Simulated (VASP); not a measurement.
# ZrS (Fm-3m) in VASP: further runs

The runs below take ZrS through single point, with r2SCAN+D3(BJ).

Program: VASP 6.6.1. These are calculated values, not measurements. Logs are shortened: lines on timing, memory, paths and dates and some standing lists are left out, and cuts for length are marked.

## Step 1: The cell of the first run

The structure is cubic, space group Fm-3m (No. 225). Conventional cell: a = 5.115 Å, b = 5.115 Å, c = 5.115 Å, α = 90.00°, β = 90.00°, γ = 90.00°. Zr (site symmetry m-3m) has 6 S at 2.56 Å within 3.4 Å. S (site symmetry m-3m) has 6 Zr at 2.56 Å within 3.4 Å.

## Step 2: Single point, r2SCAN+D3(BJ)

The input, POSCAR:

```
ZrS
1.0
    0.0000000000      2.5576623980      2.5576623980
    2.5576623980      0.0000000000      2.5576623980
    2.5576623980      2.5576623980      0.0000000000
Zr S
1 1
Direct
    0.0000000000      0.0000000000      0.0000000000
    0.5000000000      0.5000000000      0.5000000000
```

The input, INCAR.step1:

```
ALGO = Normal ; EDIFF = 1E-5
ENCUT = 550 ; GGA = PE
GGA_COMPAT = False ; ISMEAR = 1
LASPH = True ; LCHARG = False
LREAL = False ; LWAVE = True
NBANDS = 16 ; NELM = 120
PREC = Accurate ; SIGMA = 0.1
```

The input, INCAR.step2:

```
ALGO = Normal ; EDIFF = 1E-6
ENCUT = 550 ; GGA_COMPAT = False
ISIF = 2 ; ISMEAR = 1
ISTART = 1 ; IVDW = 12
LASPH = True ; LCHARG = False
LMIXTAU = True ; LREAL = False
LWAVE = False ; METAGGA = R2SCAN
NBANDS = 16 ; NELM = 120
PREC = Accurate ; SIGMA = 0.1
VDW_A1 = 0.49484001 ; VDW_A2 = 5.73083694
VDW_S6 = 1.0 ; VDW_S8 = 0.78981345
```

The input, KPOINTS:

```
k-points
0
Gamma
  11 11 11
```

Potentials or basis: VASP PAW PBE potentials, release 64 (Zr_sv, S).

Started as:

```console
$ cat potpaw_PBE.64/Zr_sv/POTCAR potpaw_PBE.64/S/POTCAR > POTCAR
$ cp INCAR.step1 INCAR
$ mpirun -np 1 vasp_std > vasp.out
$ cp INCAR.step2 INCAR
$ mpirun -np 1 vasp_std > vasp.out
```

OUTCAR:

```text
EDIFF = 1E-6
   ENCUT = 550
   ISIF = 2
   ISMEAR = 1
   ISTART = 1
   IVDW = 12
   LASPH = True
   LREAL = False
   METAGGA = R2SCAN
   NELM = 120
   PREC = Accurate
 IVDW          = 12

 ion  position               nearest neighbor table
   1  0.000  0.000  0.000-   2 2.56   2 2.56   2 2.56   2 2.56   2 2.56   2 2.56
   2  0.500  0.500  0.500-   1 2.56   1 2.56   1 2.56   1 2.56   1 2.56   1 2.56

  LATTYP: Found a face centered cubic cell.
 ALAT       =     5.1153247960

  Lattice vectors:

 A1 = (   0.0000000000,   2.5576623980,   2.5576623980)
 A2 = (   2.5576623980,   0.0000000000,   2.5576623980)
 A3 = (   2.5576623980,   2.5576623980,   0.0000000000)

Analysis of symmetry for initial positions (statically):
=====================================================================
 Subroutine PRICEL returns:
 Original cell was already a primitive cell.

 Routine SETGRP: Setting up the symmetry group for a
 face centered cubic supercell.

 Subroutine GETGRP returns: Found 48 space group operations
 (whereof 48 operations were pure point group operations)
 out of a pool of 48 trial point group operations.

The static configuration has the point symmetry O_h .

Analysis of symmetry for dynamics (positions and initial velocities):
=====================================================================
 Subroutine PRICEL returns:
 Original cell was already a primitive cell.

 Routine SETGRP: Setting up the symmetry group for a
 face centered cubic supercell.

 Subroutine GETGRP returns: Found 48 space group operations
 (whereof 48 operations were pure point group operations)
 out of a pool of 48 trial point group operations.

The dynamic configuration has the point symmetry O_h .

 Subroutine INISYM returns: Found 48 space group operations
 (whereof 48 operations are pure point group operations),
 and found     1 'primitive' translations

----------------------------------------------------------------------------------------

                                     Primitive cell

  volume of cell :      33.4626

  direct lattice vectors                    reciprocal lattice vectors
     0.000000000  2.557662398  2.557662398    -0.195491008  0.195491008  0.195491008
     2.557662398  0.000000000  2.557662398     0.195491008 -0.195491008  0.195491008
     2.557662398  2.557662398  0.000000000     0.195491008  0.195491008 -0.195491008

  length of vectors
     3.617080851  3.617080851  3.617080851     0.338600358  0.338600358  0.338600358

  position of ions in fractional coordinates (direct lattice)
     0.000000000  0.000000000  0.000000000
     0.500000000  0.500000000  0.500000000

  ion indices of the primitive-cell ions
   primitive index   ion index
                 1           1
                 2           2

----------------------------------------------------------------------------------------

 KPOINTS: k-points

Automatic generation of k-mesh.
 Grid dimensions read from file:
 generate k-points for:   11   11   11

 Generating k-lattice:

  Cartesian coordinates                     Fractional coordinates (reciprocal lattice)
    -0.017771910  0.017771910  0.017771910     0.090909091  0.000000000  0.000000000
     0.017771910 -0.017771910  0.017771910     0.000000000  0.090909091  0.000000000
     0.017771910  0.017771910 -0.017771910     0.000000000  0.000000000  0.090909091

  Length of vectors
     0.030781851  0.030781851  0.030781851

  Shift w.r.t. Gamma in fractional coordinates (k-lattice)
     0.000000000  0.000000000  0.000000000

 Subroutine IBZKPT returns following result:
 ===========================================

 Found     56 irreducible k-points:

 Following reciprocal coordinates:
            Coordinates               Weight
  0.000000  0.000000  0.000000      1.000000
  0.090909  0.000000  0.000000      8.000000
  0.181818  0.000000  0.000000      8.000000
  0.272727  0.000000  0.000000      8.000000
  0.363636  0.000000  0.000000      8.000000
  0.454545  0.000000  0.000000      8.000000
[... 16 lines left out ...]
 -0.272727  0.181818  0.000000     24.000000
 -0.181818  0.181818  0.000000     12.000000
 [... further k-points ...]
   k-points           NKPTS =     56   k-points in BZ     NKDIM =     56   number of bands    NBANDS=     16
   number of dos      NEDOS =    301   number of ions     NIONS =      2
   total plane-waves  NPLWV =  21952
   dimension x,y,z NGX =    28 NGY =   28 NGZ =   28
   dimension x,y,z NGXF=    56 NGYF=   56 NGZF=   56
   ions per type =               1   1
   NGX,Y,Z   is equivalent  to a cutoff of  12.87, 12.87, 12.87 a.u.
   NGXF,Y,Z  is equivalent  to a cutoff of  25.74, 25.74, 25.74 a.u.
 SYSTEM =  unknown system
   PREC   = accura    normal or accurate (medium, high low for compatibility)
   ISTART =      1    job   : 0-new  1-cont  2-samecut
   ICHARG =      0    charge: 1-file 2-atom 10-const
   ISPIN  =      1    spin polarized calculation?
   LNONCOLLINEAR =      F non collinear calculations
   LSORBIT =      F    spin-orbit coupling
   LASPH  =      T    aspherical Exc in radial PAW
   ENCUT  =  550.0 eV  40.42 Ry    6.36 a.u.   6.92  6.92  6.92*2*pi/ulx,y,z
   NELM   =    120;   NELMIN=  2; NELMDL=  0     # of ELM steps
   EDIFF  = 0.1E-05   stopping-criterion for ELM
   LREAL  =      F    real-space projection
   EDIFFG = 0.1E-04   stopping-criterion for IOM
   NSW    =      0    number of steps for IOM
   IBRION =     -1    ionic relax: 0-MD 1-quasi-New 2-CG
   NFREE  =      0    steps in history (QN), initial steepest desc. (CG)
   ISIF   =      2    stress and relaxation
   ISYM   =      2    0-nonsym 1-usesym 2-fastsym
   POTIM  = 0.5000    time-step for ionic-motion
   TEBEG  =    0.0;   TEEND  =   0.0 temperature during run
   PSTRESS=    0.0 pullay stress
   NELECT =      18.0000    total number of electrons
   NUPDOWN=      -1.0000    fix difference up-down
   EMIN   =  10.00;   EMAX   =-10.00  energy-range for DOS
   EFERMI =   0.00;   METHOD = LEGACY
   ISMEAR =     1;   SIGMA  =   0.10  broadening in eV -4-tet -1-fermi 0-gaus
   EFERMI_NEDOS =   21; number of points for ismear=-14 and -15
   IALGO  =     38    algorithm
   IMIX   =      4    mixing-type and parameters
     AMIX     =   0.40;   BMIX     =  1.00
     AMIX_MAG =   1.60;   BMIX_MAG =  1.00
  volume/ion in A,a.u.               =      16.73       112.91
  Fermi-wavevector in a.u.,A,eV,Ry     =   1.331412  2.516004 24.118473  1.772658
  Thomas-Fermi vector in A             =   2.460425
   LORBIT       =      0    0 simple, 1 ext, 2 COOP (PROOUT), +10 PAW based schemes
   METAGGA = R2SCAN    functional components
   LHFCALC =     F    Hartree Fock is set to
   AEXX    =    0.0000 exact exchange contribution
   IVDW    =    12    specifies the selected vdW correction
   LEPSILON=     F    determine dielectric tensor
   LRPA    =     F    only Hartree local field effects (RPA)
 non-spin polarized calculation
 Methfessel and Paxton  Order N= 1 SIGMA  =   0.10
  energy-cutoff  :      550.00
  volume of cell :       33.46
 maximum number of plane-waves:       990
   NGX = 13   NGY = 13   NGZ = 13

 number of electron      17.9999999 magnetization

 Free energy of the ion-electron system (eV)
  ---------------------------------------------------
  ext. energy  EPLUGINS =         0.00000000
  ---------------------------------------------------
  free energy    TOTEN  =       -33.80549597 eV

  energy without entropy =      -33.80606294  energy(sigma->0) =      -33.80568496

 E-fermi :  11.9396     XC(G=0): -12.3897

 val. band max:       11.8937642745   @ k =  -0.0909   0.0909   0.0000
 cond. band min:      11.9395957378   @ k =  -0.4545   0.1818   0.0000
 fundamental gap:      0.0458314633
 Fermi energy:        11.9395531030

 k-point     1 :       0.0000    0.0000    0.0000
  band No.  band energies     occupation
      1     -39.7589      2.00000
      2     -17.0436      2.00000
      3     -17.0436      2.00000
      4     -17.0436      2.00000
      5      -5.2411      2.00000
      6       7.9307      2.00000
[... 8 lines left out ...]
     15      19.6560      0.00000
     16      25.1900      0.00000

 k-point     2 :       0.0909    0.0000    0.0000
  band No.  band energies     occupation
      1     -39.7556      2.00000
      2     -17.0857      2.00000
      3     -17.0468      2.00000
      4     -17.0468      2.00000
      5      -5.1135      2.00000
      6       7.2875      2.00000
[... 8 lines left out ...]
     15      20.0434      0.00000
     16      24.5100      0.00000

 k-point     3 :       0.1818    0.0000    0.0000
  band No.  band energies     occupation
      1     -39.7469      2.00000
      2     -17.1963      2.00000
      3     -17.0554      2.00000
      4     -17.0554      2.00000
      5      -4.7586      2.00000
      6       6.0313      2.00000
[... 8 lines left out ...]
     15      20.7744      0.00000
     16      23.4956      0.00000

 k-point     4 :       0.2727    0.0000    0.0000
  band No.  band energies     occupation
      1     -39.7355      2.00000
      2     -17.3363      2.00000
      3     -17.0666      2.00000
      4     -17.0666      2.00000
      5      -4.2568      2.00000
      6       4.7532      2.00000
[... 8 lines left out ...]
     15      20.9353      0.00000
     16      21.7285      0.00000
[... 324 lines left out ...]
 k-point    22 :      -0.3636    0.1818    0.0000
  band No.  band energies     occupation
      1     -39.7151      2.00000
      2     -17.4589      2.00000
      3     -17.1816      2.00000
      4     -17.0938      2.00000
      5      -3.6095      2.00000
      6       3.6194      2.00000
[... 8 lines left out ...]
     15      19.7103      0.00000
     16      20.3323      0.00000

 k-point    23 :      -0.2727    0.1818    0.0000
  band No.  band energies     occupation
      1     -39.7221      2.00000
      2     -17.3981      2.00000
      3     -17.1726      2.00000
      4     -17.0746      2.00000
      5      -3.8433      2.00000
      6       3.9500      2.00000
[... 8 lines left out ...]
     15      20.2106      0.00000
     16      21.0225      0.00000

 k-point    24 :      -0.1818    0.1818    0.0000
  band No.  band energies     occupation
      1     -39.7317      2.00000
      2     -17.3201      2.00000
      3     -17.1386      2.00000
      4     -17.0588      2.00000
      5      -4.1913      2.00000
      6       4.5604      2.00000
[... 8 lines left out ...]
     15      20.8222      0.00000
     16      21.3178      0.00000

 [... further k-points ...]

------------------------ aborting loop because EDIFF is reached ----------------------------------------

 Edisp (eV)   -0.51238

 E8    (eV) :    -0.1841

  FORCE on cell =-STRESS in cart. coord.  units (eV):
  Direction    XX          YY          ZZ          XY          YZ          ZX
  --------------------------------------------------------------------------------------
  -------------------------------------------------------------------------------------
  Total       1.61795     1.61795     1.61795     0.00000    -0.00000    -0.00000
  in kB      77.46685    77.46685    77.46685     0.00000    -0.00000    -0.00000
  external pressure =       77.47 kB  Pullay stress =        0.00 kB

 VOLUME and BASIS-vectors are now :
 -----------------------------------------------------------------------------
  energy-cutoff  :      550.00
  volume of cell :       33.46
      direct lattice vectors                 reciprocal lattice vectors
     0.000000000  2.557662398  2.557662398    -0.195491008  0.195491008  0.195491008
     2.557662398  0.000000000  2.557662398     0.195491008 -0.195491008  0.195491008
     2.557662398  2.557662398  0.000000000     0.195491008  0.195491008 -0.195491008

 POSITION                                       TOTAL-FORCE (eV/Angst)
 -----------------------------------------------------------------------------------
      0.00000      0.00000      0.00000        -0.000000      0.000000     -0.000000
      2.55766      2.55766      2.55766         0.000000      0.000000      0.000000
 -----------------------------------------------------------------------------------
    total drift:                                0.000000      0.000000      0.000000

  FREE ENERGIE OF THE ION-ELECTRON SYSTEM (eV)
  ---------------------------------------------------
  free  energy   TOTEN  =       -34.3178743406 eV

  energy  without entropy=      -34.3184413098  energy(sigma->0) =      -34.31806333
```

It took 2.5 min on 1 thread of Intel Xeon (Emerald Rapids), shared host; peak memory 0.19 GiB.

Results:

```
Free energy                : -34.3179 eV
Pressure                   : 7.7 GPa
Band gap on the k mesh     : zero (bands 9 and 10 overlap by 3.10 eV)
Dispersion energy per atom : -0.256 eV
```

Levels at points of the mesh, in eV from the Fermi level:
```
           k point  band 7  band 8  band 9  band 10  band 11  band 12
(0.00, 0.00, 0.00)   -4.01   -4.01   -1.61    -1.61    -1.61    -0.81
```

Caveat: three body term missing; the cell stands under pressure; the PAW data sets were made with another functional, which shifts forces and pressure a little.

## Step 3: Single point, r2SCAN+D3(BJ)

This run uses another cell than the first one, of 17.64 Å³/atom.

The input, POSCAR:

```
ZrS
1.0
    0.0000000000      2.6029401335      2.6029401335
    2.6029401335      0.0000000000      2.6029401335
    2.6029401335      2.6029401335      0.0000000000
Zr S
1 1
Direct
    0.0000000000      0.0000000000      0.0000000000
    0.5000000000      0.5000000000      0.5000000000
```

The input, INCAR.step1:

```
SYSTEM = ZrS
ALGO = Normal
EDIFF = 1E-5
ENCUT = 550
GGA = PE
GGA_COMPAT = .False.
ISMEAR = 1
LASPH = .True.
LCHARG = .False.
LREAL = .False.
LWAVE = .True.
NBANDS = 16
NELM = 120
PREC = Accurate
SIGMA = 0.1
```

The input, INCAR.step2:

```
SYSTEM = ZrS
ALGO = Normal
EDIFF = 1E-6
ENCUT = 550
GGA_COMPAT = .False.
ISIF = 2
ISMEAR = 1
ISTART = 1
IVDW = 12
LASPH = .True.
LCHARG = .False.
LMIXTAU = .True.
LREAL = .False.
LWAVE = .False.
METAGGA = R2SCAN
NBANDS = 16
NELM = 120
PREC = Accurate
SIGMA = 0.1
VDW_A1 = 0.49484001
VDW_A2 = 5.73083694
VDW_S6 = 1.0
VDW_S8 = 0.78981345
```

The input, KPOINTS:

```
k-points
0
Gamma
  11 11 11
  0 0 0
```

Potentials or basis: VASP PAW PBE potentials, release 64 (Zr_sv, S).

Started as:

```console
$ cat potpaw_PBE.64/Zr_sv/POTCAR potpaw_PBE.64/S/POTCAR > POTCAR
$ cp INCAR.step1 INCAR
$ mpirun -np 1 vasp_std > vasp.out
$ cp INCAR.step2 INCAR
$ mpirun -np 1 vasp_std > vasp.out
```

OUTCAR:

```text
SYSTEM = ZrS
   EDIFF = 1E-6
   ENCUT = 550
   ISIF = 2
   ISMEAR = 1
   ISTART = 1
   IVDW = 12
   LASPH = .True.
   LREAL = .False.
   METAGGA = R2SCAN
   NELM = 120
   PREC = Accurate
 IVDW          = 12

 ion  position               nearest neighbor table
   1  0.000  0.000  0.000-   2 2.60   2 2.60   2 2.60   2 2.60   2 2.60   2 2.60
   2  0.500  0.500  0.500-   1 2.60   1 2.60   1 2.60   1 2.60   1 2.60   1 2.60

  LATTYP: Found a face centered cubic cell.
 ALAT       =     5.2058802670

  Lattice vectors:

 A1 = (   0.0000000000,   2.6029401335,   2.6029401335)
 A2 = (   2.6029401335,   0.0000000000,   2.6029401335)
[... 644 lines left out ...]

 E8    (eV) :    -0.1743

  FORCE on cell =-STRESS in cart. coord.  units (eV):
  Direction    XX          YY          ZZ          XY          YZ          ZX
  --------------------------------------------------------------------------------------
  -------------------------------------------------------------------------------------
  Total      -0.15431    -0.15431    -0.15431    -0.00000     0.00000    -0.00000
  in kB      -7.00953    -7.00953    -7.00953    -0.00000     0.00000    -0.00000
  external pressure =       -7.01 kB  Pullay stress =        0.00 kB

 VOLUME and BASIS-vectors are now :
 -----------------------------------------------------------------------------
  energy-cutoff  :      550.00
  volume of cell :       35.27
      direct lattice vectors                 reciprocal lattice vectors
     0.000000000  2.602940134  2.602940134    -0.192090472  0.192090472  0.192090472
     2.602940134  0.000000000  2.602940134     0.192090472 -0.192090472  0.192090472
     2.602940134  2.602940134  0.000000000     0.192090472  0.192090472 -0.192090472

 POSITION                                       TOTAL-FORCE (eV/Angst)
 -----------------------------------------------------------------------------------
      0.00000      0.00000      0.00000        -0.000000     -0.000000      0.000000
      2.60294      2.60294      2.60294         0.000000      0.000000     -0.000000
 -----------------------------------------------------------------------------------
    total drift:                                0.000000      0.000000      0.000000

  FREE ENERGIE OF THE ION-ELECTRON SYSTEM (eV)
  ---------------------------------------------------
  free  energy   TOTEN  =       -34.3558050612 eV

  energy  without entropy=      -34.3564351627  energy(sigma->0) =      -34.35601510
```

OUTCAR.step1:

```text
SYSTEM = ZrS
   EDIFF = 1E-5
   ENCUT = 550
   GGA = PE
   ISMEAR = 1
   LASPH = .True.
   LREAL = .False.
[... 676 lines left out ...]
      0.00000      0.00000      0.00000         0.000000      0.000000      0.000000
      2.60294      2.60294      2.60294        -0.000000      0.000000     -0.000000
 -----------------------------------------------------------------------------------
    total drift:                                0.000000      0.000000      0.000000

  FREE ENERGIE OF THE ION-ELECTRON SYSTEM (eV)
  ---------------------------------------------------
  free  energy   TOTEN  =       -15.3953534628 eV

  energy  without entropy=      -15.3958877707  energy(sigma->0) =      -15.39553157
```

Wall time 77 s (1 thread of Intel Xeon 8481C, shared host); peak memory 0.19 GiB.

Results:

```yaml
Free_energy: -34.3558 eV
Pressure: -0.7 GPa
Band_gap_on_the_k_mesh: zero (bands 9 and 10 overlap by 2.88 eV)
Dispersion_energy_per_atom: -0.243 eV
```

Caveat: three body term missing; the PAW data sets were made with another functional, which shifts forces and pressure a little.

The gap in the log of VASP goes by the Fermi energy; the results here count the filled bands.